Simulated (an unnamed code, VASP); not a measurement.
## BiH2 in VASP and in the unnamed code

File INCAR:

```
PREC     = Accurate       # precision mode
ENCUT    = 600            # plane-wave cutoff, eV
EDIFF    = 1E-7           # SCF threshold, eV
ISMEAR   = 0              # smearing method
SIGMA    = 0.1            # smearing width, eV
LREAL    = False          # projectors in reciprocal space
LASPH    = True           # aspherical terms in the spheres
NELM     = 100            # most SCF steps
ALGO     = Normal         # electronic algorithm
ISIF     = 3              # what is computed and relaxed
LWAVE    = False          # write WAVECAR
LCHARG   = False          # write CHGCAR
GGA      = PE             # functional
IBRION   = 2              # ionic algorithm
NSW      = 90             # ionic steps
EDIFFG   = -0.04          # ionic threshold
```

The input KPOINTS:

```
Automatic mesh
0
Gamma
  6 6 4
```

File POSCAR:

```
BiH2
1.0
    2.7877479200      0.0000000000      0.0000000000
   -1.3938739600      2.4142605200      0.0000000000
    0.0000000000      0.0000000000      6.8823544900
Bi H
1 2
Direct
    0.0000000000      0.0000000000      0.5000000000
    0.0000000000      0.0000000000      0.3000020600
    0.0000000000      0.0000000000      0.6999979400
```

Input for the unnamed code:

```yaml
crystal:
  lattice:
    - [2.78774792, 0.0, 0.0]
    - [-1.39387396, 2.41426052, 0.0]
    - [0.0, 0.0, 6.88235449]
  atoms:
    - { symbol: Bi, position: [0.0, 0.0, 0.5] }
    - { symbol: H, position: [0.0, 0.0, 0.30000206] }
    - { symbol: H, position: [0.0, 0.0, 0.69999794] }
basis:
  ecutwfc: 420
kpoints:
  mp_grid: { grid: [6, 6, 4] }
hamiltonian:
  xc: pbe
scf:
  occupations: { method: gaussian, width: 0.1 }
  lower_state_search: "off"
output:
  forces: true
  stress: true
  eigenvalues: true
relax:
  adjacent_minimum: "off"
  f_tol: 0.04
  max_steps: 70
  cell: { stress_tol: 0.4 }
```

Alike in both runs: task relaxation of cell and atoms; functional PBE; k mesh 6 × 6 × 4; occupations gaussian, width 0.1 eV; no spin polarisation.

```csv
,VASP,unnamed code
version,VASP 6.6.1,unnamed code
potentials or method,"VASP PAW PBE potentials, release 64 (Bi_d, H), cutoff 600 eV","scalar-relativistic, plane waves, PAW"
valence electrons in the cell,17,17
```

The unnamed code gave:

```
gap on the k mesh at the Fermi level, each at its own relaxed structure (eV) : none
relaxed volume (Å³/atom)                                                     : 25.49
relaxed cell length with the largest relative difference (Å)                 : 7.876
```

Problem. What did VASP give for the same quantities?

Solution. gap on the k mesh at the Fermi level, each at its own relaxed structure (eV): none; relaxed volume (Å³/atom): 26.00; relaxed cell length with the largest relative difference (Å): 7.958.

A gap of «none» marks a metal or a gap that the smearing closes.

The k mesh is coarse, so the values compare programs but aren't converged. Neither program's run includes spin-orbit coupling. Noted on VASP's run: the volume moved by over 15 %.

How long it took:

- unnamed code: 16 s of wall time on 1 thread of an AMD EPYC 9R14 (Zen 4), started by `dft run input.yaml --threads 1 --pin off --max-ram 2048MiB --backend cpu --events-out ev --progress --plain --runs-dir out`.

Each time is that of a single run on a host shared with other jobs, which can slow it. The unnamed code's time covers its whole relaxation, of 28 steps. The unnamed code was a development build. These times show the scale of the cost.
